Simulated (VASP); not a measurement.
# CdCl3 (R-3c) in VASP: relaxation of cell and atoms with PBE

Aim: the relaxation of cell and atoms of CdCl3 with PBE.

All numbers are computed with VASP 6.6.1; they aren't measurements. Logs are shortened: lines on timing, memory, paths and dates and some standing lists are left out, and cuts for length are marked.

**1. The cell of the first run**

The structure is trigonal, space group R-3c (No. 167). The conventional cell has a = 6.651 Å, b = 6.651 Å, c = 16.226 Å, α = 90.00°, β = 90.00°, γ = 120.00°. Cd (site symmetry -3) has 6 Cl at 2.65 Å within 3.5 Å. Cl (site symmetry 2) has 2 Cd at 2.65 Å and 8 Cl at 3.43 to 3.63 Å within 3.7 Å.

**2. Relaxation of cell and atoms, PBE**

Input file INCAR:

```
  PREC = Accurate
  ENCUT = 500
  EDIFF = 1E-7
  ISMEAR = 0
  SIGMA = 0.1
  LREAL = False
  LASPH = True
  NELM = 120
  ALGO = Normal
  ISIF = 3
  LWAVE = False
  LCHARG = False
  GGA = PE
  IBRION = 2
  NSW = 100
  EDIFFG = -0.01
  GGA_COMPAT = False
  NELMIN = 4
```

Input file KPOINTS:

```
Automatic mesh
0
Gamma
  6 6 6
```

Input file POSCAR:

```
CdCl3
1.0
    3.3253047833      1.9198656118      5.4085074887
   -3.3253047833      1.9198656118      5.4085074887
    0.0000000000     -3.8397312235      5.4085074887
Cd Cl
2 6
Direct
    0.5000000000      0.5000000000      0.5000000000
    0.0000000000      0.0000000000      0.0000000000
    0.0654633088      0.4345366912      0.7500000000
    0.7500000000      0.0654633088      0.4345366912
    0.4345366912      0.7500000000      0.0654633088
    0.9345366912      0.5654633088      0.2500000000
    0.2500000000      0.9345366912      0.5654633088
    0.5654633088      0.2500000000      0.9345366912
```

Potentials or basis: VASP PAW PBE potentials, release 64 (Cd, Cl).

On the command line:

```bash
cat potpaw_PBE.64/Cd/POTCAR potpaw_PBE.64/Cl/POTCAR > POTCAR
mpirun -np 1 vasp_std > vasp.out
```

OUTCAR:

```text
PREC = Accurate
   ENCUT = 500
   EDIFF = 1E-7
   ISMEAR = 0
   LREAL = False
   LASPH = True
   NELM = 120
   ISIF = 3
   GGA = PE
   IBRION = 2
   NSW = 100
   EDIFFG = -0.01
   NELMIN = 4

 ion  position               nearest neighbor table
   1  0.500  0.500  0.500-   5 2.65   8 2.65   6 2.65   3 2.65   7 2.65   4 2.65
   2  0.000  0.000  0.000-   4 2.65   7 2.65   6 2.65   3 2.65   5 2.65   8 2.65
   3  0.065  0.435  0.750-   1 2.65   2 2.65
   4  0.750  0.065  0.435-   2 2.65   1 2.65
   5  0.435  0.750  0.065-   1 2.65   2 2.65
   6  0.935  0.565  0.250-   1 2.65   2 2.65
   7  0.250  0.935  0.565-   2 2.65   1 2.65
   8  0.565  0.250  0.935-   1 2.65   2 2.65

  LATTYP: Found a trigonal (rhomboedric) cell.
 ALAT       =     6.6329095520
 COS(alpha) =     0.4973279251

  Lattice vectors:

 A1 = (   3.3253047833,   1.9198656118,   5.4085074887)
 A2 = (  -3.3253047833,   1.9198656118,   5.4085074887)
 A3 = (   0.0000000000,  -3.8397312235,   5.4085074887)

Analysis of symmetry for initial positions (statically):
=====================================================================
 Subroutine PRICEL returns:
 Original cell was already a primitive cell.

 Routine SETGRP: Setting up the symmetry group for a
 trigonal (rhombohedral) supercell.

 Subroutine GETGRP returns: Found 12 space group operations
 (whereof  6 operations were pure point group operations)
 out of a pool of 12 trial point group operations.

The static configuration has the point symmetry S_6 .
 The point group associated with its full space group is D_3d.

Analysis of symmetry for dynamics (positions and initial velocities):
=====================================================================
 Subroutine PRICEL returns:
 Original cell was already a primitive cell.

 Routine SETGRP: Setting up the symmetry group for a
 trigonal (rhombohedral) supercell.

 Subroutine GETGRP returns: Found 12 space group operations
 (whereof  6 operations were pure point group operations)
 out of a pool of 12 trial point group operations.

The dynamic configuration has the point symmetry S_6 .
 The point group associated with its full space group is D_3d.

 Subroutine INISYM returns: Found 12 space group operations
 (whereof  6 operations are pure point group operations),
 and found     1 'primitive' translations

----------------------------------------------------------------------------------------

                                     Primitive cell

  volume of cell :     207.1720

  direct lattice vectors                    reciprocal lattice vectors
     3.325304783  1.919865612  5.408507489     0.150362157  0.086811632  0.061631297
    -3.325304783  1.919865612  5.408507489    -0.150362157  0.086811632  0.061631297
     0.000000000 -3.839731223  5.408507489     0.000000000 -0.173623264  0.061631297

  length of vectors
     6.632909552  6.632909552  6.632909552     0.184237495  0.184237495  0.184237495

  position of ions in fractional coordinates (direct lattice)
     0.500000000  0.500000000  0.500000000
     0.000000000  0.000000000  0.000000000
     0.065463309  0.434536691  0.750000000
     0.750000000  0.065463309  0.434536691
     0.434536691  0.750000000  0.065463309
     0.934536691  0.565463309  0.250000000
     0.250000000  0.934536691  0.565463309
     0.565463309  0.250000000  0.934536691

  ion indices of the primitive-cell ions
   primitive index   ion index
                 1           1
                 2           2
                 3           3
                 4           4
                 5           5
                 6           6
                 7           7
                 8           8

----------------------------------------------------------------------------------------

 KPOINTS: Automatic mesh

Automatic generation of k-mesh.
 Grid dimensions read from file:
 generate k-points for:    6    6    6

 Generating k-lattice:

  Cartesian coordinates                     Fractional coordinates (reciprocal lattice)
     0.025060360  0.014468605  0.010271883     0.166666667 -0.000000000 -0.000000000
    -0.025060360  0.014468605  0.010271883    -0.000000000  0.166666667 -0.000000000
     0.000000000 -0.028937211  0.010271883     0.000000000  0.000000000  0.166666667

  Length of vectors
     0.030706249  0.030706249  0.030706249

  Shift w.r.t. Gamma in fractional coordinates (k-lattice)
     0.000000000  0.000000000  0.000000000

 Subroutine IBZKPT returns following result:
 ===========================================

 Found     32 irreducible k-points:

 Following reciprocal coordinates:
            Coordinates               Weight
  0.000000  0.000000  0.000000      1.000000
  0.166667 -0.000000  0.000000      6.000000
  0.333333 -0.000000  0.000000      6.000000
  0.500000 -0.000000  0.000000      3.000000
  0.166667  0.166667  0.000000      6.000000
  0.333333  0.166667  0.000000     12.000000
[... 16 lines left out ...]
  0.500000  0.500000  0.166667      6.000000
 -0.333333  0.500000  0.166667     12.000000
 [... further k-points ...]
   k-points           NKPTS =     32   k-points in BZ     NKDIM =     32   number of bands    NBANDS=     39
   number of dos      NEDOS =    301   number of ions     NIONS =      8
   total plane-waves  NPLWV = 110592
   dimension x,y,z NGX =    48 NGY =   48 NGZ =   48
   dimension x,y,z NGXF=    96 NGYF=   96 NGZF=   96
   ions per type =               2   6
   NGX,Y,Z   is equivalent  to a cutoff of  12.03, 12.03, 12.03 a.u.
   NGXF,Y,Z  is equivalent  to a cutoff of  24.06, 24.06, 24.06 a.u.
 SYSTEM =  unknown system
   PREC   = accura    normal or accurate (medium, high low for compatibility)
   ISTART =      0    job   : 0-new  1-cont  2-samecut
   ICHARG =      2    charge: 1-file 2-atom 10-const
   ISPIN  =      1    spin polarized calculation?
   LNONCOLLINEAR =      F non collinear calculations
   LSORBIT =      F    spin-orbit coupling
   LASPH  =      T    aspherical Exc in radial PAW
   ENCUT  =  500.0 eV  36.75 Ry    6.06 a.u.  12.09 12.09 12.09*2*pi/ulx,y,z
   NELM   =    120;   NELMIN=  4; NELMDL= -5     # of ELM steps
   EDIFF  = 0.1E-06   stopping-criterion for ELM
   LREAL  =      F    real-space projection
   EDIFFG = -.1E-01   stopping-criterion for IOM
   NSW    =    100    number of steps for IOM
   IBRION =      2    ionic relax: 0-MD 1-quasi-New 2-CG
   NFREE  =      1    steps in history (QN), initial steepest desc. (CG)
   ISIF   =      3    stress and relaxation
   ISYM   =      2    0-nonsym 1-usesym 2-fastsym
   POTIM  = 0.5000    time-step for ionic-motion
   TEBEG  =    0.0;   TEEND  =   0.0 temperature during run
   PSTRESS=    0.0 pullay stress
   NELECT =      66.0000    total number of electrons
   NUPDOWN=      -1.0000    fix difference up-down
   EMIN   =  10.00;   EMAX   =-10.00  energy-range for DOS
   EFERMI =   0.00;   METHOD = LEGACY
   ISMEAR =     0;   SIGMA  =   0.10  broadening in eV -4-tet -1-fermi 0-gaus
   EFERMI_NEDOS =   21; number of points for ismear=-14 and -15
   IALGO  =     38    algorithm
   IMIX   =      4    mixing-type and parameters
     AMIX     =   0.40;   BMIX     =  1.00
     AMIX_MAG =   1.60;   BMIX_MAG =  1.00
  volume/ion in A,a.u.               =      25.90       174.76
  Fermi-wavevector in a.u.,A,eV,Ry     =   1.118096  2.112895 17.009174  1.250139
  Thomas-Fermi vector in A             =   2.254724
   LORBIT       =      0    0 simple, 1 ext, 2 COOP (PROOUT), +10 PAW based schemes
   GGA     = PE    functional components
   LHFCALC =     F    Hartree Fock is set to
   AEXX    =    0.0000 exact exchange contribution
   IVDW    =     0    specifies the selected vdW correction
   LEPSILON=     F    determine dielectric tensor
   LRPA    =     F    only Hartree local field effects (RPA)
 conjugate gradient relaxation of ions
 non-spin polarized calculation
 Gauss-broadening in eV      SIGMA  =   0.10
  energy-cutoff  :      500.00
  volume of cell :      207.17
 maximum number of plane-waves:      5285
   NGX = 25   NGY = 25   NGZ = 25

--------------------------------------- Ionic step        1  -------------------------------------------

 number of electron      65.9999993 magnetization

 Free energy of the ion-electron system (eV)
  ---------------------------------------------------
  ext. energy  EPLUGINS =         0.00000000
  ---------------------------------------------------
  free energy    TOTEN  =       -16.71271918 eV

  energy without entropy =      -16.62338421  energy(sigma->0) =      -16.66805170

------------------------ aborting loop because EDIFF is reached ----------------------------------------

  FORCE on cell =-STRESS in cart. coord.  units (eV):
  Direction    XX          YY          ZZ          XY          YZ          ZX
  --------------------------------------------------------------------------------------
  -------------------------------------------------------------------------------------
  Total        0.0105811      0.0105811     -0.3386200      0.0000000     -0.0000000      0.0000000
  in kB        0.0818298      0.0818298     -2.6187388      0.0000000     -0.0000000      0.0000000
  external PRESSURE =      -0.8183598 kB  Pullay stress =       0.0000000 kB
[... 153 lines left out ...]
  energy  without entropy=      -16.6272670110  energy(sigma->0) =      -16.67089764

--------------------------------------- Ionic step        5  -------------------------------------------

 number of electron      65.9999994 magnetization

 Free energy of the ion-electron system (eV)
  ---------------------------------------------------
  ext. energy  EPLUGINS =         0.00000000
  ---------------------------------------------------
  free energy    TOTEN  =       -16.71557884 eV

  energy without entropy =      -16.62952352  energy(sigma->0) =      -16.67255118

 E-fermi :  -0.5072     XC(G=0):  -8.6710

 val. band max:       -0.5088818859   @ k =  -0.1667   0.1667   0.0000
 cond. band min:      -0.5057383912   @ k =  -0.3333   0.1667   0.0000
 fundamental gap:      0.0031434947
 Fermi energy:        -0.5071530260

 k-point     1 :       0.0000    0.0000    0.0000
  band No.  band energies     occupation
      1     -14.2728      2.00000
      2     -13.6444      2.00000
      3     -13.6444      2.00000
      4     -13.5294      2.00000
      5     -13.5294      2.00000
      6     -13.3793      2.00000
[... 997 lines left out ...]
     38       7.2562      0.00000
     39       7.5124      0.00000

 [... further k-points ...]

------------------------ aborting loop because EDIFF is reached ----------------------------------------

  FORCE on cell =-STRESS in cart. coord.  units (eV):
  Direction    XX          YY          ZZ          XY          YZ          ZX
  --------------------------------------------------------------------------------------
  -------------------------------------------------------------------------------------
  Total        0.0388857      0.0388857     -0.0702605     -0.0000000     -0.0000000      0.0000000
  in kB        0.3014948      0.3014948     -0.5447554     -0.0000000     -0.0000000      0.0000000
  external PRESSURE =       0.0194114 kB  Pullay stress =       0.0000000 kB
[... 23 lines left out ...]
  FREE ENERGIE OF THE ION-ELECTRON SYSTEM (eV)
  ---------------------------------------------------
  free  energy   TOTEN  =       -16.7155788354 eV

  energy  without entropy=      -16.6295235233  energy(sigma->0) =      -16.67255118

 reached required accuracy - stopping structural energy minimisation
```

Run time: 14 min. Hardware: 1 thread of Intel Xeon 8259CL, shared host; peak memory 0.46 GiB.

What came out:

| Property | Result |
| --- | --- |
| Free energy | -16.7156 eV |
| Relaxed volume | 25.83 Å³/atom |
| Relaxed cell | a = 6.594 Å, b = 6.594 Å, c = 6.594 Å, α = 60.86°, β = 60.86°, γ = 60.86° |
| Space group after relaxing (to 0.1 Å) | R-3c (No. 167) |
| Energy gained by relaxing | 0.4 meV/atom |
| Ionic steps | 5 |
| Pressure after relaxing | 0.0 GPa |
| Largest force after relaxing | 0.007 eV/Å |
| Band gap on the k mesh | zero (bands 33 and 34 overlap by 0.30 eV) |

Forces on the atoms (eV/Å):
```
Cd   0.000  0.000  0.000
Cd   0.000  0.000  0.000
Cl   0.007  0.000  0.000
Cl  -0.004  0.006  0.000
Cl  -0.004 -0.006  0.000
Cl  -0.007  0.000  0.000
Cl   0.004 -0.006  0.000
Cl   0.004  0.006  0.000
```

Stress tensor (GPa, compression positive):
```
 0.03  0.00  0.00
 0.00  0.03  0.00
 0.00  0.00 -0.05
```

The path:
```csv
step,energy change (eV),largest force (eV/Å),pressure (GPa),volume (Å³)
1,0.0000,0.0174,-0.08,207.17
2,-0.0007,0.0111,-0.01,206.78
3,-0.0013,0.0002,0.13,206.04
4,-0.0018,0.0017,0.09,206.19
5,-0.0029,0.0073,0.00,206.64
```

Final structure:
```xyz
8
Lattice="3.3396 1.9281 5.3485 -3.3396 1.9281 5.3485 0.0000 -3.8563 5.3485" Properties=species:S:1:pos:R:3 pbc="T T T"
Cd    0.0000    0.0000    8.0228
Cd    0.0000    0.0000    0.0000
Cl   -1.2282   -1.9281    6.6857
Cl    2.2839   -0.0996    6.6857
Cl   -1.0557    2.0277    6.6857
Cl    1.2282    1.9281    9.3599
Cl   -2.2839    0.0996    9.3599
Cl    1.0557   -2.0277    9.3599
```
